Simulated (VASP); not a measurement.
# HfNbTe4 (F-43m) in VASP: further runs

HfNbTe4 is run at these levels: PBE; tasks: single point.

Program: VASP 6.6.1. These are calculated values, not measurements. Logs are shortened: lines on timing, memory, paths and dates and some standing lists are left out, and cuts for length are marked.

### Step 1. The cell of the first run

The structure is cubic, space group F-43m (No. 216). The conventional cell has a = 8.619 Å, b = 8.619 Å, c = 8.619 Å, α = 90.00°, β = 90.00°, γ = 90.00°. Within 4.7 Å of Hf (site symmetry -43m) lie 12 Te at 3.57 Å and 4 Nb at 3.73 Å. Nb (site symmetry -43m) has 12 Te at 3.58 Å and 4 Hf at 3.73 Å within 4.7 Å. Te (site symmetry 3m) has 6 Te at 3.03 to 3.07 Å and 3 Hf at 3.57 Å and 3 Nb at 3.58 Å within 4.0 Å.

The cell was generated, and may not be a known phase.

### Step 2. Single point, PBE

INCAR

```
SYSTEM = HfNbTe4
PREC = Accurate
ENCUT = 500
EDIFF = 1E-6
ISMEAR = 0
SIGMA = 0.1
LREAL = .False.
LASPH = .True.
NELM = 120
ALGO = Normal
ISIF = 2
LWAVE = .False.
LCHARG = .False.
GGA = PE
NBANDS = 32
GGA_COMPAT = .False.
```

KPOINTS

```
regular mesh
0
Gamma
  4 4 4
  0 0 0
```

POSCAR

```
HfNbTe4
1.0
    0.0000000000      4.3097196700      4.3097196700
    4.3097196700      0.0000000000      4.3097196700
    4.3097196700      4.3097196700      0.0000000000
Hf Nb Te
1 1 4
Direct
    0.0000000000      0.0000000000      0.0000000000
    0.7500000000      0.7500000000      0.7500000000
    0.8776099700      0.3741300100      0.3741300100
    0.3741300100      0.3741300100      0.3741300100
    0.3741300100      0.8776099700      0.3741300100
    0.3741300100      0.3741300100      0.8776099700
```

Potentials or basis: VASP PAW PBE potentials, release 64 (Hf_pv, Nb_sv, Te).

Command:

```
$ cat potpaw_PBE.64/Hf_pv/POTCAR potpaw_PBE.64/Nb_sv/POTCAR potpaw_PBE.64/Te/POTCAR > POTCAR
$ mpirun -np 1 vasp_std > vasp.out
```

OUTCAR:

```text
SYSTEM = HfNbTe4
   PREC = Accurate
   ENCUT = 500
   EDIFF = 1E-6
   ISMEAR = 0
   LREAL = .False.
   LASPH = .True.
   NELM = 120
   ISIF = 2
   GGA = PE

 ion  position               nearest neighbor table
   1  0.000  0.000  0.000-   3 3.57   5 3.57   3 3.57   6 3.57   5 3.57   6 3.57   4 3.57   4 3.57
                             4 3.57   3 3.57   5 3.57   6 3.57
   2  0.750  0.750  0.750-
   3  0.878  0.374  0.374-   4 3.03   5 3.03   6 3.03   5 3.07   6 3.07   4 3.07   1 3.57   1 3.57
                             1 3.57
   4  0.374  0.374  0.374-   3 3.03   5 3.03   6 3.03   3 3.07   5 3.07   6 3.07   1 3.57   1 3.57
                             1 3.57
   5  0.374  0.878  0.374-   3 3.03   4 3.03   6 3.03   3 3.07   6 3.07   4 3.07   1 3.57   1 3.57
                             1 3.57
   6  0.374  0.374  0.878-   3 3.03   4 3.03   5 3.03   5 3.07   3 3.07   4 3.07   1 3.57   1 3.57
                             1 3.57

  LATTYP: Found a face centered cubic cell.
 ALAT       =     8.6194393400

  Lattice vectors:

 A1 = (   0.0000000000,   4.3097196700,   4.3097196700)
 A2 = (   4.3097196700,   0.0000000000,   4.3097196700)
 A3 = (   4.3097196700,   4.3097196700,   0.0000000000)

Analysis of symmetry for initial positions (statically):
=====================================================================
 Subroutine PRICEL returns:
 Original cell was already a primitive cell.

 Routine SETGRP: Setting up the symmetry group for a
 face centered cubic supercell.

 Subroutine GETGRP returns: Found 24 space group operations
 (whereof 24 operations were pure point group operations)
 out of a pool of 48 trial point group operations.

The static configuration has the point symmetry T_d .

Analysis of symmetry for dynamics (positions and initial velocities):
=====================================================================
 Subroutine PRICEL returns:
 Original cell was already a primitive cell.

 Routine SETGRP: Setting up the symmetry group for a
 face centered cubic supercell.

 Subroutine GETGRP returns: Found 24 space group operations
 (whereof 24 operations were pure point group operations)
 out of a pool of 48 trial point group operations.

The dynamic configuration has the point symmetry T_d .

 Subroutine INISYM returns: Found 24 space group operations
 (whereof 24 operations are pure point group operations),
 and found     1 'primitive' translations

----------------------------------------------------------------------------------------

                                     Primitive cell

  volume of cell :     160.0947

  direct lattice vectors                    reciprocal lattice vectors
     0.000000000  4.309719670  4.309719670    -0.116016827  0.116016827  0.116016827
     4.309719670  0.000000000  4.309719670     0.116016827 -0.116016827  0.116016827
     4.309719670  4.309719670  0.000000000     0.116016827  0.116016827 -0.116016827

  length of vectors
     6.094864007  6.094864007  6.094864007     0.200947038  0.200947038  0.200947038

  position of ions in fractional coordinates (direct lattice)
     0.000000000  0.000000000  0.000000000
     0.750000000  0.750000000  0.750000000
     0.877609970  0.374130010  0.374130010
     0.374130010  0.374130010  0.374130010
     0.374130010  0.877609970  0.374130010
     0.374130010  0.374130010  0.877609970

  ion indices of the primitive-cell ions
   primitive index   ion index
                 1           1
                 2           2
                 3           3
                 4           4
                 5           5
                 6           6

----------------------------------------------------------------------------------------

 KPOINTS: regular mesh

Automatic generation of k-mesh.
 Grid dimensions read from file:
 generate k-points for:    4    4    4

 Generating k-lattice:

  Cartesian coordinates                     Fractional coordinates (reciprocal lattice)
    -0.029004207  0.029004207  0.029004207     0.250000000  0.000000000  0.000000000
     0.029004207 -0.029004207  0.029004207     0.000000000  0.250000000  0.000000000
     0.029004207  0.029004207 -0.029004207     0.000000000  0.000000000  0.250000000

  Length of vectors
     0.050236760  0.050236760  0.050236760

  Shift w.r.t. Gamma in fractional coordinates (k-lattice)
     0.000000000  0.000000000  0.000000000

 Subroutine IBZKPT returns following result:
 ===========================================

 Found      8 irreducible k-points:

 Following reciprocal coordinates:
            Coordinates               Weight
  0.000000  0.000000  0.000000      1.000000
  0.250000  0.000000  0.000000      8.000000
  0.500000  0.000000  0.000000      4.000000
  0.250000  0.250000  0.000000      6.000000
  0.500000  0.250000  0.000000     24.000000
 -0.250000  0.250000  0.000000     12.000000
  0.500000  0.500000  0.000000      3.000000
 -0.250000  0.500000  0.250000      6.000000
   k-points           NKPTS =      8   k-points in BZ     NKDIM =      8   number of bands    NBANDS=     32
   number of dos      NEDOS =    301   number of ions     NIONS =      6
   total plane-waves  NPLWV = 110592
   dimension x,y,z NGX =    48 NGY =   48 NGZ =   48
   dimension x,y,z NGXF=    96 NGYF=   96 NGZF=   96
   ions per type =               1   1   4
   NGX,Y,Z   is equivalent  to a cutoff of  13.09, 13.09, 13.09 a.u.
   NGXF,Y,Z  is equivalent  to a cutoff of  26.19, 26.19, 26.19 a.u.
 SYSTEM =  HfNbTe4
   PREC   = accura    normal or accurate (medium, high low for compatibility)
   ISTART =      0    job   : 0-new  1-cont  2-samecut
   ICHARG =      2    charge: 1-file 2-atom 10-const
   ISPIN  =      1    spin polarized calculation?
   LNONCOLLINEAR =      F non collinear calculations
   LSORBIT =      F    spin-orbit coupling
   LASPH  =      T    aspherical Exc in radial PAW
   ENCUT  =  500.0 eV  36.75 Ry    6.06 a.u.  11.11 11.11 11.11*2*pi/ulx,y,z
   NELM   =    120;   NELMIN=  2; NELMDL= -5     # of ELM steps
   EDIFF  = 0.1E-05   stopping-criterion for ELM
   LREAL  =      F    real-space projection
   EDIFFG = 0.1E-04   stopping-criterion for IOM
   NSW    =      0    number of steps for IOM
   IBRION =     -1    ionic relax: 0-MD 1-quasi-New 2-CG
   NFREE  =      0    steps in history (QN), initial steepest desc. (CG)
   ISIF   =      2    stress and relaxation
   ISYM   =      2    0-nonsym 1-usesym 2-fastsym
   POTIM  = 0.5000    time-step for ionic-motion
   TEBEG  =    0.0;   TEEND  =   0.0 temperature during run
   PSTRESS=    0.0 pullay stress
   NELECT =      47.0000    total number of electrons
   NUPDOWN=      -1.0000    fix difference up-down
   EMIN   =  10.00;   EMAX   =-10.00  energy-range for DOS
   EFERMI =   0.00;   METHOD = LEGACY
   ISMEAR =     0;   SIGMA  =   0.10  broadening in eV -4-tet -1-fermi 0-gaus
   EFERMI_NEDOS =   21; number of points for ismear=-14 and -15
   IALGO  =     38    algorithm
   IMIX   =      4    mixing-type and parameters
     AMIX     =   0.40;   BMIX     =  1.00
     AMIX_MAG =   1.60;   BMIX_MAG =  1.00
  volume/ion in A,a.u.               =      26.68       180.06
  Fermi-wavevector in a.u.,A,eV,Ry     =   1.088049  2.056114 16.107264  1.183850
  Thomas-Fermi vector in A             =   2.224222
   LORBIT       =      0    0 simple, 1 ext, 2 COOP (PROOUT), +10 PAW based schemes
   GGA     = PE    functional components
   LHFCALC =     F    Hartree Fock is set to
   AEXX    =    0.0000 exact exchange contribution
   IVDW    =     0    specifies the selected vdW correction
   LEPSILON=     F    determine dielectric tensor
   LRPA    =     F    only Hartree local field effects (RPA)
 non-spin polarized calculation
 Gauss-broadening in eV      SIGMA  =   0.10
  energy-cutoff  :      500.00
  volume of cell :      160.09
 maximum number of plane-waves:      4092
 NGX is ok and might be reduce to    48

 number of electron      46.9999998 magnetization

 Free energy of the ion-electron system (eV)
  ---------------------------------------------------
  ext. energy  EPLUGINS =         0.00000000
  ---------------------------------------------------
  free energy    TOTEN  =       -26.10359829 eV

  energy without entropy =      -26.04048078  energy(sigma->0) =      -26.07203954

 E-fermi :   8.2957     XC(G=0): -10.4016

 val. band max:        8.2616268338   @ k =  -0.2500   0.5000   0.2500
 cond. band min:       8.3103499408   @ k =  -0.2500   0.2500   0.0000
 fundamental gap:      0.0487231070
 Fermi energy:         8.2956800252

 k-point     1 :       0.0000    0.0000    0.0000
  band No.  band energies     occupation
      1     -47.3960      2.00000
      2     -23.8916      2.00000
      3     -23.8916      2.00000
      4     -23.8916      2.00000
      5     -23.4015      2.00000
      6     -23.4015      2.00000
[... 24 lines left out ...]
     31      10.0147      0.00000
     32      10.0147      0.00000

 k-point     2 :       0.2500    0.0000    0.0000
  band No.  band energies     occupation
      1     -47.3960      2.00000
      2     -23.8918      2.00000
      3     -23.8918      2.00000
      4     -23.8917      2.00000
      5     -23.4018      2.00000
      6     -23.4014      2.00000
[... 24 lines left out ...]
     31      10.1044      0.00000
     32      10.1044      0.00000

 k-point     3 :       0.5000    0.0000    0.0000
  band No.  band energies     occupation
      1     -47.3961      2.00000
      2     -23.8919      2.00000
      3     -23.8919      2.00000
      4     -23.8919      2.00000
      5     -23.4020      2.00000
      6     -23.4013      2.00000
[... 24 lines left out ...]
     31      10.2139      0.00000
     32      10.2139      0.00000

 k-point     4 :       0.2500    0.2500    0.0000
  band No.  band energies     occupation
      1     -47.3960      2.00000
      2     -23.8920      2.00000
      3     -23.8920      2.00000
      4     -23.8915      2.00000
      5     -23.4020      2.00000
      6     -23.4013      2.00000
[... 24 lines left out ...]
     31      10.4310      0.00000
     32      10.4811      0.00000

 k-point     5 :       0.5000    0.2500    0.0000
  band No.  band energies     occupation
      1     -47.3960      2.00000
      2     -23.8923      2.00000
      3     -23.8921      2.00000
      4     -23.8914      2.00000
      5     -23.4023      2.00000
      6     -23.4013      2.00000
[... 24 lines left out ...]
     31       9.9564      0.00000
     32      10.1493      0.00000

 k-point     6 :      -0.2500    0.2500    0.0000
  band No.  band energies     occupation
      1     -47.3960      2.00000
      2     -23.8923      2.00000
      3     -23.8919      2.00000
      4     -23.8915      2.00000
      5     -23.4021      2.00000
      6     -23.4013      2.00000
[... 24 lines left out ...]
     31       9.8181      0.00000
     32       9.9269      0.00000

 k-point     7 :       0.5000    0.5000    0.0000
  band No.  band energies     occupation
      1     -47.3961      2.00000
      2     -23.8923      2.00000
      3     -23.8923      2.00000
      4     -23.8914      2.00000
      5     -23.4025      2.00000
      6     -23.4011      2.00000
[... 24 lines left out ...]
     31      10.2181      0.00000
     32      10.5701      0.00000

 k-point     8 :      -0.2500    0.5000    0.2500
  band No.  band energies     occupation
      1     -47.3960      2.00000
      2     -23.8924      2.00000
      3     -23.8923      2.00000
      4     -23.8912      2.00000
      5     -23.4024      2.00000
      6     -23.4013      2.00000
[... 24 lines left out ...]
     31      10.1854      0.00000
     32      10.2629      0.00000

------------------------ aborting loop because EDIFF is reached ----------------------------------------

  FORCE on cell =-STRESS in cart. coord.  units (eV):
  Direction    XX          YY          ZZ          XY          YZ          ZX
  --------------------------------------------------------------------------------------
  -------------------------------------------------------------------------------------
  Total       -0.5496766     -0.5496766     -0.5496766     -0.0000000      0.0000000     -0.0000000
  in kB       -5.5009889     -5.5009889     -5.5009889     -0.0000000      0.0000000     -0.0000000
  external PRESSURE =      -5.5009889 kB  Pullay stress =       0.0000000 kB

 VOLUME and BASIS-vectors are now :
 -----------------------------------------------------------------------------
  energy-cutoff  :      500.00
  volume of cell :      160.09
      direct lattice vectors                 reciprocal lattice vectors
     0.000000000  4.309719670  4.309719670    -0.116016827  0.116016827  0.116016827
     4.309719670  0.000000000  4.309719670     0.116016827 -0.116016827  0.116016827
     4.309719670  4.309719670  0.000000000     0.116016827  0.116016827 -0.116016827

 POSITION                                       TOTAL-FORCE (eV/Angst)
 -----------------------------------------------------------------------------------
      0.00000      0.00000      0.00000        -0.000000     -0.000000     -0.000000
      6.46458      6.46458      6.46458        -0.000000     -0.000000     -0.000000
      3.22479      5.39465      5.39465         0.213691     -0.213691     -0.213691
      3.22479      3.22479      3.22479         0.213691      0.213691      0.213691
      5.39465      3.22479      5.39465        -0.213691      0.213691     -0.213691
      5.39465      5.39465      3.22479        -0.213691     -0.213691      0.213691
 -----------------------------------------------------------------------------------
    total drift:                                0.000000      0.000000     -0.000000

  FREE ENERGIE OF THE ION-ELECTRON SYSTEM (eV)
  ---------------------------------------------------
  free  energy   TOTEN  =       -26.1035982945 eV

  energy  without entropy=      -26.0404807816  energy(sigma->0) =      -26.07203954
```

It took 1.9 min on 1 thread of Intel Xeon (Emerald Rapids), shared host; peak memory 0.33 GiB.

What came out:

```
Free energy            : -26.1036 eV
Pressure               : -0.6 GPa
Largest force          : 0.370 eV/Å
Band gap on the k mesh : zero (an odd number of electrons rules out a gap without spin polarisation)
```

Forces in eV/Å, atoms in the order of the input:
```
Hf   0.000  0.000  0.000
Nb   0.000  0.000  0.000
Te   0.214 -0.214 -0.214
Te   0.214  0.214  0.214
Te  -0.214  0.214 -0.214
Te  -0.214 -0.214  0.214
```

Caveat: spin-orbit coupling is left out, which moves the levels of the heavy elements; an odd number of electrons without spin polarisation forces a metal; a magnetic or distorted state may lie lower.

[end of part 1 of 2]

The gap in the log of VASP goes by the Fermi energy; the results here count the filled bands.